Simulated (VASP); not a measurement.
# Ba (P4/mmm) in VASP: a series of runs

Ba is run at these levels: PBEsol+D3(BJ); tasks: single point.

Everything below comes from runs of VASP 6.6.1. Logs are shortened: lines on timing, memory, paths and dates and some standing lists are left out, and cuts for length are marked.

## Step 1: The cell of the first run

Symmetry: P4/mmm, No. 123, tetragonal system. The conventional cell has a = 3.897 Å, b = 3.897 Å, c = 3.513 Å, α = 90.00°, β = 90.00°, γ = 90.00°. Within 4.6 Å of Ba (site symmetry 4/mmm) lie 6 Ba at 3.51 to 3.90 Å.

## Step 2: Single point, PBEsol+D3(BJ)

Contents of INCAR:

```
SYSTEM = Ba
PREC = Accurate ; ENCUT = 500
EDIFF = 1E-6 ; ISMEAR = 0
SIGMA = 0.1 ; LREAL = .False.
LASPH = .True. ; NELM = 120
ALGO = Normal ; ISIF = 2
LWAVE = .False. ; LCHARG = .False.
GGA = PS ; IVDW = 12
NBANDS = 11 ; GGA_COMPAT = .False.
```

Contents of KPOINTS:

```
Automatic mesh
0
Gamma
  6 6 7
  0 0 0
```

Contents of POSCAR:

```
Ba
1.0
    3.8970005817      0.0000000000      0.0000000000
    0.0000000000      3.8970005817      0.0000000000
    0.0000000000      0.0000000000      3.5130102004
Ba
1
Direct
    0.5000000000      0.5000000000      0.5000000000
```

Potentials or basis: VASP PAW PBE potentials, release 64 (Ba_sv).

The run is started by

```sh
$ cat potpaw_PBE.64/Ba_sv/POTCAR > POTCAR
$ mpirun -np 1 vasp_std > vasp.out
```

OUTCAR:

```text
SYSTEM = Ba
   PREC = Accurate
   ENCUT = 500
   EDIFF = 1E-6
   ISMEAR = 0
   LREAL = .False.
   LASPH = .True.
   NELM = 120
   ISIF = 2
   GGA = PS
   IVDW = 12
 IVDW          = 12

 ion  position               nearest neighbor table
   1  0.500  0.500  0.500-

  LATTYP: Found a simple tetragonal cell.
 ALAT       =     3.8970005817
 C/A-ratio  =     0.9014651465

  Lattice vectors:

 A1 = (   3.8970005817,   0.0000000000,   0.0000000000)
 A2 = (   0.0000000000,   3.8970005817,   0.0000000000)
 A3 = (   0.0000000000,   0.0000000000,   3.5130102004)

Analysis of symmetry for initial positions (statically):
=====================================================================
 Subroutine PRICEL returns:
 Original cell was already a primitive cell.

 Routine SETGRP: Setting up the symmetry group for a
 simple tetragonal supercell.

 Subroutine GETGRP returns: Found 16 space group operations
 (whereof 16 operations were pure point group operations)
 out of a pool of 16 trial point group operations.

The static configuration has the point symmetry D_4h.

Analysis of symmetry for dynamics (positions and initial velocities):
=====================================================================
 Subroutine PRICEL returns:
 Original cell was already a primitive cell.

 Routine SETGRP: Setting up the symmetry group for a
 simple tetragonal supercell.

 Subroutine GETGRP returns: Found 16 space group operations
 (whereof 16 operations were pure point group operations)
 out of a pool of 16 trial point group operations.

The dynamic configuration has the point symmetry D_4h.

 Subroutine INISYM returns: Found 16 space group operations
 (whereof 16 operations are pure point group operations),
 and found     1 'primitive' translations

----------------------------------------------------------------------------------------

                                     Primitive cell

  volume of cell :      53.3507

  direct lattice vectors                    reciprocal lattice vectors
     3.897000582  0.000000000  0.000000000     0.256607609  0.000000000  0.000000000
     0.000000000  3.897000582  0.000000000     0.000000000  0.256607609  0.000000000
     0.000000000  0.000000000  3.513010200     0.000000000  0.000000000  0.284656162

  length of vectors
     3.897000582  3.897000582  3.513010200     0.256607609  0.256607609  0.284656162

  position of ions in fractional coordinates (direct lattice)
     0.500000000  0.500000000  0.500000000

  ion indices of the primitive-cell ions
   primitive index   ion index
                 1           1

----------------------------------------------------------------------------------------

 KPOINTS: Automatic mesh

Automatic generation of k-mesh.
 Grid dimensions read from file:
 generate k-points for:    6    6    7

 Generating k-lattice:

  Cartesian coordinates                     Fractional coordinates (reciprocal lattice)
     0.042767935  0.000000000  0.000000000     0.166666667  0.000000000  0.000000000
     0.000000000  0.042767935  0.000000000     0.000000000  0.166666667  0.000000000
     0.000000000  0.000000000  0.040665166     0.000000000  0.000000000  0.142857143

  Length of vectors
     0.042767935  0.042767935  0.040665166

  Shift w.r.t. Gamma in fractional coordinates (k-lattice)
     0.000000000  0.000000000  0.000000000

 Subroutine IBZKPT returns following result:
 ===========================================

 Found     40 irreducible k-points:

 Following reciprocal coordinates:
            Coordinates               Weight
  0.000000  0.000000  0.000000      1.000000
  0.166667  0.000000  0.000000      4.000000
  0.333333  0.000000  0.000000      4.000000
  0.500000  0.000000  0.000000      2.000000
  0.166667  0.166667  0.000000      4.000000
  0.333333  0.166667  0.000000      8.000000
[... 16 lines left out ...]
  0.333333  0.000000  0.285714      8.000000
  0.500000  0.000000  0.285714      4.000000
 [... further k-points ...]
   k-points           NKPTS =     40   k-points in BZ     NKDIM =     40   number of bands    NBANDS=     11
   number of dos      NEDOS =    301   number of ions     NIONS =      1
   total plane-waves  NPLWV =  21952
   dimension x,y,z NGX =    28 NGY =   28 NGZ =   28
   dimension x,y,z NGXF=    56 NGYF=   56 NGZF=   56
   ions per type =               1
   NGX,Y,Z   is equivalent  to a cutoff of  11.94, 11.94, 13.25 a.u.
   NGXF,Y,Z  is equivalent  to a cutoff of  23.89, 23.89, 26.50 a.u.
 SYSTEM =  Ba
   PREC   = accura    normal or accurate (medium, high low for compatibility)
   ISTART =      0    job   : 0-new  1-cont  2-samecut
   ICHARG =      2    charge: 1-file 2-atom 10-const
   ISPIN  =      1    spin polarized calculation?
   LNONCOLLINEAR =      F non collinear calculations
   LSORBIT =      F    spin-orbit coupling
   LASPH  =      T    aspherical Exc in radial PAW
   ENCUT  =  500.0 eV  36.75 Ry    6.06 a.u.   7.11  7.11  6.41*2*pi/ulx,y,z
   NELM   =    120;   NELMIN=  2; NELMDL= -5     # of ELM steps
   EDIFF  = 0.1E-05   stopping-criterion for ELM
   LREAL  =      F    real-space projection
   EDIFFG = 0.1E-04   stopping-criterion for IOM
   NSW    =      0    number of steps for IOM
   IBRION =     -1    ionic relax: 0-MD 1-quasi-New 2-CG
   NFREE  =      0    steps in history (QN), initial steepest desc. (CG)
   ISIF   =      2    stress and relaxation
   ISYM   =      2    0-nonsym 1-usesym 2-fastsym
   POTIM  = 0.5000    time-step for ionic-motion
   TEBEG  =    0.0;   TEEND  =   0.0 temperature during run
   PSTRESS=    0.0 pullay stress
   NELECT =      10.0000    total number of electrons
   NUPDOWN=      -1.0000    fix difference up-down
   EMIN   =  10.00;   EMAX   =-10.00  energy-range for DOS
   EFERMI =   0.00;   METHOD = LEGACY
   ISMEAR =     0;   SIGMA  =   0.10  broadening in eV -4-tet -1-fermi 0-gaus
   EFERMI_NEDOS =   21; number of points for ismear=-14 and -15
   IALGO  =     38    algorithm
   IMIX   =      4    mixing-type and parameters
     AMIX     =   0.40;   BMIX     =  1.00
     AMIX_MAG =   1.60;   BMIX_MAG =  1.00
  volume/ion in A,a.u.               =      53.35       360.03
  Fermi-wavevector in a.u.,A,eV,Ry     =   0.936903  1.770490 11.943025  0.877788
  Thomas-Fermi vector in A             =   2.063960
   LORBIT       =      0    0 simple, 1 ext, 2 COOP (PROOUT), +10 PAW based schemes
   GGA     = PS    functional components
   LHFCALC =     F    Hartree Fock is set to
   AEXX    =    0.0000 exact exchange contribution
   IVDW    =    12    specifies the selected vdW correction
   LEPSILON=     F    determine dielectric tensor
   LRPA    =     F    only Hartree local field effects (RPA)
 non-spin polarized calculation
 Gauss-broadening in eV      SIGMA  =   0.10
  energy-cutoff  :      500.00
  volume of cell :       53.35
 maximum number of plane-waves:      1370
   NGX = 15   NGY = 15   NGZ = 13

 number of electron      10.0000000 magnetization

 Free energy of the ion-electron system (eV)
  ---------------------------------------------------
  ext. energy  EPLUGINS =         0.00000000
  ---------------------------------------------------
  free energy    TOTEN  =        -1.79481321 eV

  energy without entropy =       -1.79060021  energy(sigma->0) =       -1.79270671

 E-fermi :   2.0421     XC(G=0):  -8.0418

 val. band max:        2.0031849406   @ k =   0.1667   0.0000   0.0000
 cond. band min:       2.0794554074   @ k =   0.0000   0.0000   0.1429
 fundamental gap:      0.0762704667
 Fermi energy:         2.0421200122

 k-point     1 :       0.0000    0.0000    0.0000
  band No.  band energies     occupation
      1     -26.9677      2.00000
      2     -11.7240      2.00000
      3     -11.7240      2.00000
      4     -11.2917      2.00000
      5      -0.5566      2.00000
      6       1.8870      1.97174
      7       1.9219      1.91098
      8       7.1227      0.00000
      9       8.0446      0.00000
     10       8.0446      0.00000
     11       9.9379      0.00000

 k-point     2 :       0.1667    0.0000    0.0000
  band No.  band energies     occupation
      1     -26.9502      2.00000
      2     -11.9489      2.00000
      3     -11.7047      2.00000
      4     -11.2751      2.00000
      5      -0.1289      2.00000
      6       2.0032      1.41811
      7       2.3442      0.00002
      8       6.1899      0.00000
      9       7.3020      0.00000
     10       8.1017      0.00000
     11       8.7370      0.00000

 k-point     3 :       0.3333    0.0000    0.0000
  band No.  band energies     occupation
      1     -26.9148      2.00000
      2     -12.3614      2.00000
      3     -11.6654      2.00000
      4     -11.2414      2.00000
      5       0.7459      2.00000
      6       2.2514      0.00309
      7       3.0732      0.00000
      8       5.0912      0.00000
      9       6.3175      0.00000
     10       8.0502      0.00000
     11       8.2209      0.00000

 k-point     4 :       0.5000    0.0000    0.0000
  band No.  band energies     occupation
      1     -26.8968      2.00000
      2     -12.5523      2.00000
      3     -11.6455      2.00000
      4     -11.2244      2.00000
      5       1.3055      2.00000
      6       2.3982      0.00000
      7       3.0484      0.00000
      8       4.6822      0.00000
      9       5.9375      0.00000
     10       8.2833      0.00000
     11       9.1768      0.00000

 k-point     5 :       0.1667    0.1667    0.0000
  band No.  band energies     occupation
      1     -26.9328      2.00000
      2     -11.9379      2.00000
      3     -11.9144      2.00000
      4     -11.2586      2.00000
      5       0.2939      2.00000
      6       2.2048      0.02141
      7       2.6770      0.00000
      8       5.1849      0.00000
      9       7.2603      0.00000
     10       7.5207      0.00000
     11       9.7296      0.00000
[... 211 lines left out ...]
 k-point    21 :       0.0000    0.0000    0.2857
  band No.  band energies     occupation
      1     -26.8406      2.00000
      2     -12.4282      2.00000
      3     -11.6022      2.00000
      4     -11.6022      2.00000
      5       0.6478      2.00000
      6       2.4888      0.00000
      7       3.8887      0.00000
      8       5.2116      0.00000
      9       5.2116      0.00000
     10       7.4560      0.00000
     11       8.8048      0.00000

 k-point    22 :       0.1667    0.0000    0.2857
  band No.  band energies     occupation
      1     -26.8237      2.00000
      2     -12.4022      2.00000
      3     -11.8123      2.00000
      4     -11.5840      2.00000
      5       1.0033      2.00000
      6       2.7378      0.00000
      7       3.8036      0.00000
      8       4.9979      0.00000
      9       5.3005      0.00000
     10       6.6910      0.00000
     11       9.2766      0.00000

 k-point    23 :       0.3333    0.0000    0.2857
  band No.  band energies     occupation
      1     -26.7894      2.00000
      2     -12.3498      2.00000
      3     -12.2003      2.00000
      4     -11.5472      2.00000
      5       1.4817      2.00000
      6       2.4762      0.00000
      7       4.8415      0.00000
      8       5.0925      0.00000
      9       5.4177      0.00000
     10       5.7550      0.00000
     11       8.9105      0.00000

 k-point    24 :       0.5000    0.0000    0.2857
  band No.  band energies     occupation
      1     -26.7721      2.00000
      2     -12.3836      2.00000
      3     -12.3205      2.00000
      4     -11.5286      2.00000
      5       1.5201      2.00000
      6       2.4301      0.00000
      7       5.0071      0.00000
      8       5.1942      0.00000
      9       5.6968      0.00000
     10       5.7646      0.00000
     11       9.0994      0.00000

 [... further k-points ...]

------------------------ aborting loop because EDIFF is reached ----------------------------------------

 Edisp (eV)   -0.29848

 E8    (eV) :    -0.2354

  FORCE on cell =-STRESS in cart. coord.  units (eV):
  Direction    XX          YY          ZZ          XY          YZ          ZX
  --------------------------------------------------------------------------------------
  -------------------------------------------------------------------------------------
  Total      -0.61181    -0.61181     0.93696     0.00000    -0.00000     0.00000
  in kB     -18.37320   -18.37320    28.13786     0.00000    -0.00000     0.00000
  external pressure =       -2.87 kB  Pullay stress =        0.00 kB

 VOLUME and BASIS-vectors are now :
 -----------------------------------------------------------------------------
  energy-cutoff  :      500.00
  volume of cell :       53.35
      direct lattice vectors                 reciprocal lattice vectors
     3.897000582  0.000000000  0.000000000     0.256607609  0.000000000  0.000000000
     0.000000000  3.897000582  0.000000000     0.000000000  0.256607609  0.000000000
     0.000000000  0.000000000  3.513010200     0.000000000  0.000000000  0.284656162

 POSITION                                       TOTAL-FORCE (eV/Angst)
 -----------------------------------------------------------------------------------
      1.94850      1.94850      1.75651         0.000000      0.000000      0.000000
 -----------------------------------------------------------------------------------
    total drift:                               -0.000000      0.000000      0.000000

  FREE ENERGIE OF THE ION-ELECTRON SYSTEM (eV)
  ---------------------------------------------------
  free  energy   TOTEN  =        -2.0932899599 eV

  energy  without entropy=       -2.0890769541  energy(sigma->0) =       -2.09118346
```

Wall time 20 s (1 thread of Intel Xeon (Emerald Rapids), shared host); peak memory 0.17 GiB.

Results:

```
Free energy                : -2.0933 eV
Pressure                   : -0.3 GPa
Band gap on the k mesh     : zero (bands 5 and 6 overlap by 0.54 eV)
Dispersion energy per atom : -0.298 eV
```

Levels at points of the mesh, in eV from the Fermi level:
```tsv
k point	band 1	band 2	band 3	band 4	band 5	band 6	band 7	band 8	band 9	band 10
(0.00, 0.00, 0.00)	-29.01	-13.77	-13.77	-13.33	-2.60	-0.16	-0.12	5.08	6.00	6.00
(0.50, 0.00, 0.00)	-28.94	-14.59	-13.69	-13.27	-0.74	0.36	1.01	2.64	3.90	6.24
(0.50, 0.50, 0.00)	-28.87	-14.47	-14.47	-13.20	-1.17	0.42	3.73	3.73	4.33	4.33
```

Caveat: the PAW data sets were made with another functional, which shifts forces and pressure a little; spin-orbit coupling is left out, which moves the levels of the heavy elements.

(Continued in part 2 of 2.)

The gap in the log of VASP goes by the Fermi energy; the results here count the filled bands.